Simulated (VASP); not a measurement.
# Co (Fd-3m) in VASP: notebook

Runs on Co. Level: PBE. Tasks: relaxation of cell and atoms, single point.

Program: VASP 6.6.1. These are calculated values, not measurements. Logs are shortened: lines on timing, memory, paths and dates and some standing lists are left out, and cuts for length are marked.

**1. The cell of the first run**

The structure is cubic, space group Fd-3m (No. 227). Conventional cell: a = 6.233 Å, b = 6.233 Å, c = 6.233 Å, α = 90.00°, β = 90.00°, γ = 90.00°. Co (site symmetry -43m) has 4 Co at 2.70 Å within 3.6 Å.

This isn't the form of Co at room conditions, which is hcp.

**2. Relaxation of cell and atoms, PBE, collinear spin, ferromagnetic start**

File INCAR:

```
SYSTEM = Co
  PREC = Accurate
  ENCUT = 600
  EDIFF = 1E-6
  ISMEAR = 0
  SIGMA = 0.1
  LREAL = .False.
  LASPH = .True.
  NELM = 150
  ALGO = Normal
  ISIF = 3
  LWAVE = .False.
  LCHARG = .False.
  ISPIN = 2
  MAGMOM = 2.3 2.3
  LORBIT = 11
  LMAXMIX = 4
  GGA = PE
  IBRION = 2
  NSW = 80
  EDIFFG = -0.05
```

File KPOINTS:

```
Automatic mesh
0
Gamma
  6 6 6
  0 0 0
```

File POSCAR:

```
Co
1.0
    0.0000000000      3.1162628961      3.1162628961
    3.1162628961      0.0000000000      3.1162628961
    3.1162628961      3.1162628961      0.0000000000
Co
2
Direct
    0.0000000000      0.0000000000      0.0000000000
    0.2500000000      0.2500000000      0.2500000000
```

Potentials or basis: VASP PAW PBE potentials, release 64 (Co).

Started as:

```sh
cat potpaw_PBE.64/Co/POTCAR > POTCAR
mpirun -np 1 vasp_std > vasp.out
```

OUTCAR:

```text
SYSTEM = Co
   PREC = Accurate
   ENCUT = 600
   EDIFF = 1E-6
   ISMEAR = 0
   LREAL = .False.
   LASPH = .True.
   NELM = 150
   ISIF = 3
   ISPIN = 2
   LORBIT = 11
   GGA = PE
   IBRION = 2
   NSW = 80
   EDIFFG = -0.05

 ion  position               nearest neighbor table
   1  0.000  0.000  0.000-   2 2.70   2 2.70   2 2.70   2 2.70
   2  0.250  0.250  0.250-   1 2.70   1 2.70   1 2.70   1 2.70

  LATTYP: Found a face centered cubic cell.
 ALAT       =     6.2325257922

  Lattice vectors:

 A1 = (   0.0000000000,   3.1162628961,   3.1162628961)
 A2 = (   3.1162628961,   0.0000000000,   3.1162628961)
 A3 = (   3.1162628961,   3.1162628961,   0.0000000000)

Analysis of symmetry for initial positions (statically):
=====================================================================
 Subroutine PRICEL returns:
 Original cell was already a primitive cell.

 Routine SETGRP: Setting up the symmetry group for a
 face centered cubic supercell.

 Subroutine GETGRP returns: Found 48 space group operations
 (whereof 24 operations were pure point group operations)
 out of a pool of 48 trial point group operations.

The static configuration has the point symmetry T_d .
 The point group associated with its full space group is O_h .

Analysis of symmetry for dynamics (positions and initial velocities):
=====================================================================
 Subroutine PRICEL returns:
 Original cell was already a primitive cell.

 Routine SETGRP: Setting up the symmetry group for a
 face centered cubic supercell.

 Subroutine GETGRP returns: Found 48 space group operations
 (whereof 24 operations were pure point group operations)
 out of a pool of 48 trial point group operations.

The dynamic configuration has the point symmetry T_d .
 The point group associated with its full space group is O_h .

Analysis of structural, dynamic, and magnetic symmetry:
=====================================================================
 Subroutine PRICEL returns:
 Original cell was already a primitive cell.

 Routine SETGRP: Setting up the symmetry group for a
 face centered cubic supercell.

 Subroutine GETGRP returns: Found 48 space group operations
 (whereof 24 operations were pure point group operations)
 out of a pool of 48 trial point group operations.

The overall configuration has the point symmetry T_d .
 The point group associated with its full space group is O_h .

 Subroutine INISYM returns: Found 48 space group operations
 (whereof 24 operations are pure point group operations),
 and found     1 'primitive' translations

----------------------------------------------------------------------------------------

                                     Primitive cell

  volume of cell :      60.5246

  direct lattice vectors                    reciprocal lattice vectors
     0.000000000  3.116262896  3.116262896    -0.160448594  0.160448594  0.160448594
     3.116262896  0.000000000  3.116262896     0.160448594 -0.160448594  0.160448594
     3.116262896  3.116262896  0.000000000     0.160448594  0.160448594 -0.160448594

  length of vectors
     4.407061252  4.407061252  4.407061252     0.277905117  0.277905117  0.277905117

  position of ions in fractional coordinates (direct lattice)
     0.000000000  0.000000000  0.000000000
     0.250000000  0.250000000  0.250000000

  ion indices of the primitive-cell ions
   primitive index   ion index
                 1           1
                 2           2

----------------------------------------------------------------------------------------

 KPOINTS: Automatic mesh

Automatic generation of k-mesh.
 Grid dimensions read from file:
 generate k-points for:    6    6    6

 Generating k-lattice:

  Cartesian coordinates                     Fractional coordinates (reciprocal lattice)
    -0.026741432  0.026741432  0.026741432     0.166666667  0.000000000  0.000000000
     0.026741432 -0.026741432  0.026741432     0.000000000  0.166666667  0.000000000
     0.026741432  0.026741432 -0.026741432     0.000000000  0.000000000  0.166666667

  Length of vectors
     0.046317519  0.046317519  0.046317519

  Shift w.r.t. Gamma in fractional coordinates (k-lattice)
     0.000000000  0.000000000  0.000000000

 Subroutine IBZKPT returns following result:
 ===========================================

 Found     16 irreducible k-points:

 Following reciprocal coordinates:
            Coordinates               Weight
  0.000000  0.000000  0.000000      1.000000
  0.166667  0.000000  0.000000      8.000000
  0.333333  0.000000  0.000000      8.000000
  0.500000  0.000000  0.000000      4.000000
  0.166667  0.166667  0.000000      6.000000
  0.333333  0.166667  0.000000     24.000000
[... 8 lines left out ...]
 -0.333333  0.333333  0.166667     24.000000
 -0.333333  0.500000  0.166667     12.000000
   k-points           NKPTS =     16   k-points in BZ     NKDIM =     16   number of bands    NBANDS=     15
   number of dos      NEDOS =    301   number of ions     NIONS =      2
   total plane-waves  NPLWV =  46656
   dimension x,y,z NGX =    36 NGY =   36 NGZ =   36
   dimension x,y,z NGXF=    72 NGYF=   72 NGZF=   72
   ions per type =               2
   NGX,Y,Z   is equivalent  to a cutoff of  13.58, 13.58, 13.58 a.u.
   NGXF,Y,Z  is equivalent  to a cutoff of  27.16, 27.16, 27.16 a.u.
 SYSTEM =  Co
   PREC   = accura    normal or accurate (medium, high low for compatibility)
   ISTART =      0    job   : 0-new  1-cont  2-samecut
   ICHARG =      2    charge: 1-file 2-atom 10-const
   ISPIN  =      2    spin polarized calculation?
   LNONCOLLINEAR =      F non collinear calculations
   LSORBIT =      F    spin-orbit coupling
   LASPH  =      T    aspherical Exc in radial PAW
   ENCUT  =  600.0 eV  44.10 Ry    6.64 a.u.   8.80  8.80  8.80*2*pi/ulx,y,z
   NELM   =    150;   NELMIN=  2; NELMDL= -5     # of ELM steps
   EDIFF  = 0.1E-05   stopping-criterion for ELM
   LREAL  =      F    real-space projection
   EDIFFG = -.5E-01   stopping-criterion for IOM
   NSW    =     80    number of steps for IOM
   IBRION =      2    ionic relax: 0-MD 1-quasi-New 2-CG
   NFREE  =      1    steps in history (QN), initial steepest desc. (CG)
   ISIF   =      3    stress and relaxation
   ISYM   =      2    0-nonsym 1-usesym 2-fastsym
   POTIM  = 0.5000    time-step for ionic-motion
   TEBEG  =    0.0;   TEEND  =   0.0 temperature during run
   PSTRESS=    0.0 pullay stress
   NELECT =      18.0000    total number of electrons
   NUPDOWN=      -1.0000    fix difference up-down
   EMIN   =  10.00;   EMAX   =-10.00  energy-range for DOS
   EFERMI =   0.00;   METHOD = LEGACY
   ISMEAR =     0;   SIGMA  =   0.10  broadening in eV -4-tet -1-fermi 0-gaus
   EFERMI_NEDOS =   21; number of points for ismear=-14 and -15
   IALGO  =     38    algorithm
   IMIX   =      4    mixing-type and parameters
     AMIX     =   0.40;   BMIX     =  1.00
     AMIX_MAG =   1.60;   BMIX_MAG =  1.00
  volume/ion in A,a.u.               =      30.26       204.22
  Fermi-wavevector in a.u.,A,eV,Ry     =   1.092752  2.065002 16.246809  1.194107
  Thomas-Fermi vector in A             =   2.229024
   LORBIT       =     11    0 simple, 1 ext, 2 COOP (PROOUT), +10 PAW based schemes
   GGA     = PE    functional components
   LHFCALC =     F    Hartree Fock is set to
   AEXX    =    0.0000 exact exchange contribution
   IVDW    =     0    specifies the selected vdW correction
   LEPSILON=     F    determine dielectric tensor
   LRPA    =     F    only Hartree local field effects (RPA)
 conjugate gradient relaxation of ions
 spin polarized calculation
 Gauss-broadening in eV      SIGMA  =   0.10
  energy-cutoff  :      600.00
  volume of cell :       60.52
 maximum number of plane-waves:      2044
   NGX = 17   NGY = 17   NGZ = 17

--------------------------------------- Ionic step        1  -------------------------------------------

 number of electron      18.0000000 magnetization       3.9252479

 Free energy of the ion-electron system (eV)
  ---------------------------------------------------
  ext. energy  EPLUGINS =         0.00000000
  ---------------------------------------------------
  free energy    TOTEN  =        -9.27725056 eV

  energy without entropy =       -9.26356971  energy(sigma->0) =       -9.27041014

------------------------ aborting loop because EDIFF is reached ----------------------------------------

  FORCE on cell =-STRESS in cart. coord.  units (eV):
  Direction    XX          YY          ZZ          XY          YZ          ZX
  --------------------------------------------------------------------------------------
  -------------------------------------------------------------------------------------
  Total       -5.2931687     -5.2931687     -5.2931687     -0.0000000     -0.0000000      0.0000000
  in kB     -140.1180408   -140.1180408   -140.1180408     -0.0000000     -0.0000000      0.0000000
  external PRESSURE =    -140.1180408 kB  Pullay stress =       0.0000000 kB
[... 21 lines left out ...]
  energy  without entropy=       -9.2635697125  energy(sigma->0) =       -9.27041014

--------------------------------------- Ionic step        2  -------------------------------------------

 number of electron      17.9999999 magnetization      -3.6108039

 E-fermi :   3.5449     XC(G=0):  -9.8645

 val. band max:        3.5097672386   @ k =  -0.1667   0.1667   0.0000
 cond. band min:       3.5663538301   @ k =   0.5000   0.5000   0.0000
 fundamental gap:      0.0565865915
 Fermi energy:         3.5448803829

 spin component 1

 k-point     1 :       0.0000    0.0000    0.0000
  band No.  band energies     occupation
      1      -2.0156      1.00000
      2       2.2339      1.00000
      3       2.2339      1.00000
      4       2.2339      1.00000
      5       2.3503      1.00000
      6       2.3503      1.00000
      7       3.6142      0.16349
      8       3.6142      0.16349
      9       3.6142      0.16349
     10       4.6864      0.00000
     11       4.6864      0.00000
     12      14.1720      0.00000
     13      14.1720      0.00000
     14      14.1720      0.00000
     15      14.8205      0.00000
[... 253 lines left out ...]
 k-point    16 :      -0.3333    0.5000    0.1667
  band No.  band energies     occupation
      1       1.7963      1.00000
      2       1.7963      1.00000
      3       2.1403      1.00000
      4       2.1403      1.00000
      5       2.7073      1.00000
      6       2.7073      1.00000
      7       3.3658      0.99435
      8       3.3658      0.99435
      9       4.6787      0.00000
     10       4.6787      0.00000
     11       5.5752      0.00000
     12       5.5752      0.00000
     13       6.7661      0.00000
     14       6.7661      0.00000
     15      14.4404      0.00000
 Fermi energy:         3.5448803829

 spin component 2

 k-point     1 :       0.0000    0.0000    0.0000
  band No.  band energies     occupation
      1      -2.0683      1.00000
      2       0.5677      1.00000
      3       0.5677      1.00000
      4       0.7022      1.00000
      5       0.7022      1.00000
      6       0.7022      1.00000
      7       1.8918      1.00000
      8       1.8918      1.00000
      9       1.8918      1.00000
     10       2.5195      1.00000
     11       2.5195      1.00000
     12      13.7705      0.00000
     13      13.7705      0.00000
     14      13.7705      0.00000
     15      14.4129      0.00000
[... 409 lines left out ...]
  energy  without entropy=      -11.5180574846  energy(sigma->0) =      -11.52219994

--------------------------------------- Ionic step        6  -------------------------------------------

 number of electron      17.9999997 magnetization      -3.3064994

 Free energy of the ion-electron system (eV)
  ---------------------------------------------------
  ext. energy  EPLUGINS =         0.00000000
  ---------------------------------------------------
  free energy    TOTEN  =       -11.52676824 eV

  energy without entropy =      -11.51858917  energy(sigma->0) =      -11.52267870

 E-fermi :   5.4070     XC(G=0): -10.8976

 val. band max:        5.3370773528   @ k =  -0.3333   0.3333   0.1667
 cond. band min:       5.4194291943   @ k =  -0.3333   0.1667   0.0000
 fundamental gap:      0.0823518415
 Fermi energy:         5.4069760114

 spin component 1

 k-point     1 :       0.0000    0.0000    0.0000
  band No.  band energies     occupation
      1      -0.9946      1.00000
      2       3.6845      1.00000
      3       3.6845      1.00000
      4       3.6845      1.00000
      5       3.6866      1.00000
      6       3.6866      1.00000
      7       5.4245      0.40190
      8       5.4245      0.40190
      9       5.4245      0.40189
     10       6.8481      0.00000
     11       6.8481      0.00000
     12      18.1306      0.00000
     13      18.1306      0.00000
     14      18.1306      0.00000
     15      18.5337      0.00000
[... 253 lines left out ...]
 k-point    16 :      -0.3333    0.5000    0.1667
  band No.  band energies     occupation
      1       2.9324      1.00000
      2       2.9324      1.00000
      3       3.8222      1.00000
      4       3.8222      1.00000
      5       4.3136      1.00000
      6       4.3136      1.00000
      7       5.0577      1.00000
      8       5.0577      1.00000
      9       6.8666      0.00000
     10       6.8666      0.00000
     11       7.9987      0.00000
     12       7.9987      0.00000
     13       9.1161      0.00000
     14       9.1161      0.00000
     15      18.0334      0.00000
 Fermi energy:         5.4069760114

 spin component 2

 k-point     1 :       0.0000    0.0000    0.0000
  band No.  band energies     occupation
      1      -1.0621      1.00000
      2       2.0733      1.00000
      3       2.0733      1.00000
      4       2.2866      1.00000
      5       2.2866      1.00000
      6       2.2866      1.00000
      7       3.8567      1.00000
      8       3.8567      1.00000
      9       3.8567      1.00000
     10       4.8320      1.00000
     11       4.8320      1.00000
     12      17.7175      0.00000
     13      17.7175      0.00000
     14      17.7175      0.00000
     15      18.0847      0.00000
[... 297 lines left out ...]
  FREE ENERGIE OF THE ION-ELECTRON SYSTEM (eV)
  ---------------------------------------------------
  free  energy   TOTEN  =       -11.5267682367 eV

  energy  without entropy=      -11.5185891663  energy(sigma->0) =      -11.52267870

 reached required accuracy - stopping structural energy minimisation

 total charge

# of ion       s       p       d       tot
------------------------------------------
    1        0.533   0.350   7.328   8.211
    2        0.533   0.350   7.328   8.211
--------------------------------------------------
tot          1.066   0.699  14.656  16.421

 magnetization (x)

# of ion       s       p       d       tot
------------------------------------------
    1        0.033   0.017  -1.704  -1.655
    2        0.033   0.017  -1.704  -1.655
--------------------------------------------------
tot          0.065   0.034  -3.408  -3.310
```

It took 2.7 min on 1 thread of Oxide Virtual Turin-like, shared host; peak memory 0.23 GiB.

What came out:

```
Free energy                                           : -11.5268 eV
Relaxed volume                                        : 16.20 Å³/atom
Relaxed cell                                          : a = 3.578 Å, b = 3.578 Å, c = 3.578 Å, α = 60.00°, β = 60.00°, γ = 60.00°
Space group after relaxing (to 0.1 Å)                 : Fd-3m (No. 227)
Energy gained by relaxing                             : 1124.8 meV/atom
Ionic steps                                           : 6
Pressure after relaxing                               : 0.0 GPa
Net moment                                            : -3.31 μB per cell
Site moments                                          : Co -1.66 μB
Valence electrons inside the program's atomic spheres : Co 8.21
```

Step by step:
| step | energy change (eV) | largest force (eV/Å) | pressure (GPa) | volume (Å³) |
| --- | --- | --- | --- | --- |
| 1 | 0.0000 | 0.0000 | -14.01 | 60.52 |
| 2 | -1.8677 | 0.0000 | -12.91 | 40.18 |
| 3 | -2.2471 | 0.0000 | -1.62 | 32.89 |
| 4 | -2.2487 | 0.0000 | 0.95 | 32.11 |
| 5 | -2.2491 | 0.0000 | -0.65 | 32.60 |
| 6 | -2.2495 | 0.0000 | 0.04 | 32.39 |

Final structure:
```
CELL_PARAMETERS angstrom
0.00000 2.53017 2.53017
2.53017 0.00000 2.53017
2.53017 2.53017 0.00000
ATOMIC_POSITIONS crystal
Co 0.00000 0.00000 0.00000
Co 0.25000 0.25000 0.25000
```

Levels at points of the mesh, in eV from the Fermi level:
Spin up:
| k point | band 3 | band 4 | band 5 | band 6 | band 7 | band 8 | band 9 | band 10 | band 11 | band 12 |
| --- | --- | --- | --- | --- | --- | --- | --- | --- | --- | --- |
| (0.00, 0.00, 0.00) | -1.72 | -1.72 | -1.72 | -1.72 | 0.02 | 0.02 | 0.02 | 1.44 | 1.44 | 12.72 |
| (0.50, 0.00, 0.00) | -1.67 | -1.67 | -1.64 | -1.64 | -1.12 | 0.56 | 0.56 | 1.16 | 1.16 | 2.19 |
| (0.50, 0.50, 0.00) | -1.59 | -1.59 | -1.38 | -1.38 | -0.09 | -0.09 | 1.30 | 1.30 | 2.47 | 2.47 |
Spin down:
| k point | band 8 | band 9 | band 10 | band 11 | band 12 | band 13 | band 14 | band 15 |
| --- | --- | --- | --- | --- | --- | --- | --- | --- |
| (0.00, 0.00, 0.00) | -1.55 | -1.55 | -0.57 | -0.57 | 12.31 | 12.31 | 12.31 | 12.68 |
| (0.50, 0.00, 0.00) | -1.28 | -1.28 | -0.64 | -0.64 | 0.77 | 8.98 | 8.98 | 12.23 |
| (0.50, 0.50, 0.00) | -1.91 | -0.48 | -0.48 | 1.28 | 1.28 | 4.67 | 4.67 | 9.71 |

Caveat: the volume moved by over 15 % at a fixed basis, so the end points are rough.

**3. Single point, PBE, collinear spin, ferromagnetic start**

This run uses another cell than the first one, of 16.38 Å³/atom.

File INCAR:

```
SYSTEM = Co
ALGO = Normal
EDIFF = 1E-6
ENCUT = 520
GGA = PE
ISIF = 2
ISMEAR = 0
ISPIN = 2
LASPH = .True.
LCHARG = .False.
LMAXMIX = 4
LORBIT = 11
LREAL = .False.
LWAVE = .False.
MAGMOM = 1.85 1.85
NBANDS = 20
NELM = 150
PREC = Accurate
SIGMA = 0.1
```

File KPOINTS:

```
k-points
0
Gamma
  14 14 14
  0 0 0
```

File POSCAR:

```
Co
1.0
    0.0000000000      2.5398606774      2.5398606774
    2.5398606774      0.0000000000      2.5398606774
    2.5398606774      2.5398606774      0.0000000000
Co
2
Direct
    0.0000000000      0.0000000000      0.0000000000
    0.2500000000      0.2500000000      0.2500000000
```

Potentials or basis: VASP PAW PBE potentials, release 64 (Co).

Started as:

```sh
cat potpaw_PBE.64/Co/POTCAR > POTCAR
mpirun -np 1 vasp_std > vasp.out
```

It took 2.6 min on 1 thread of Oxide Virtual Turin-like, shared host; peak memory 0.2 GiB.

Results (log left out):

| Property | Result |
| --- | --- |
| Free energy | -11.5139 eV |
| Pressure | -0.6 GPa |
| Net moment | 3.45 μB per cell |
| Site moments | Co +1.72 μB |
| Valence electrons inside the program's atomic spheres | Co 8.19 |

Levels at points of the mesh, in eV from the Fermi level:
Spin up:
```csv
k point,band 9,band 10,band 11,band 12,band 13,band 14
"(0.00, 0.00, 0.00)",-1.59,-0.66,-0.66,12.17,12.17,12.17
"(0.50, 0.00, 0.00)",-1.34,-0.71,-0.71,0.70,8.87,8.87
"(0.50, 0.50, 0.00)",-0.55,-0.55,1.22,1.22,4.62,4.62
```
Spin down:
| k point | band 5 | band 6 | band 7 | band 8 | band 9 | band 10 |
| --- | --- | --- | --- | --- | --- | --- |
| (0.00, 0.00, 0.00) | -1.67 | -1.67 | 0.02 | 0.02 | 0.02 | 1.44 |
| (0.50, 0.00, 0.00) | -1.60 | -1.60 | -1.10 | 0.57 | 0.57 | 1.14 |
| (0.50, 0.50, 0.00) | -1.36 | -1.36 | -0.07 | -0.07 | 1.29 | 1.29 |
